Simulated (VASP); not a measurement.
Write the native input for VASP 6.6.1 that does the following.

| Item | Value |
| --- | --- |
| Task | single point |
| Functional | PBE |
| Potentials or basis | VASP PAW PBE potentials, release 64 (Sc_sv, Al, P) |
| Cutoff | 520 eV |
| k mesh | 8 × 8 × 8 |
| Occupations | gaussian, width 0.1 eV |
| Spin | no spin polarisation |
| Dipole correction | no |
| Further INCAR settings | ALGO = Normal; EDIFF = 1e-06; NBANDS = 28 |

The structure of Sc3AlP lies in POSCAR:

```
Sc3AlP
1.0
    4.8597425164      0.0000000000      0.0000000000
    0.0000000000      4.8597425164      0.0000000000
    0.0000000000      0.0000000000      4.8597425164
Sc Al P
3 1 1
Direct
    0.0000000000      0.5000000000      0.5000000000
    0.5000000000      0.0000000000      0.5000000000
    0.5000000000      0.5000000000      0.0000000000
    0.0000000000      0.0000000000      0.0000000000
    0.5000000000      0.5000000000      0.5000000000
```

The cell was generated, and may not be a known phase.

These files were run (other wordings do the same):

INCAR

```
ALGO = Normal ; EDIFF = 1E-6
ENCUT = 520 ; GGA = PE
ISIF = 2 ; ISMEAR = 0
LASPH = True ; LCHARG = False
LREAL = False ; LWAVE = False
NBANDS = 28 ; NELM = 100
PREC = Accurate ; SIGMA = 0.1
```

KPOINTS

```
k-points
0
Gamma
  8 8 8
```

Potentials or basis: VASP PAW PBE potentials, release 64 (Sc_sv, Al, P).

The run is started by

```sh
$ cat potpaw_PBE.64/Sc_sv/POTCAR potpaw_PBE.64/Al/POTCAR potpaw_PBE.64/P/POTCAR > POTCAR
$ mpirun -np 1 vasp_std > vasp.out
```

It gave:

The pressure is 0.1 GPa. The band gap on the k mesh is zero (an odd number of electrons rules out a gap without spin polarisation).

Run time: 45 s on 1 thread of Intel(R) Xeon(R) 6975P-C (Granite Rapids) (shared host), peak memory 0.26 GiB.
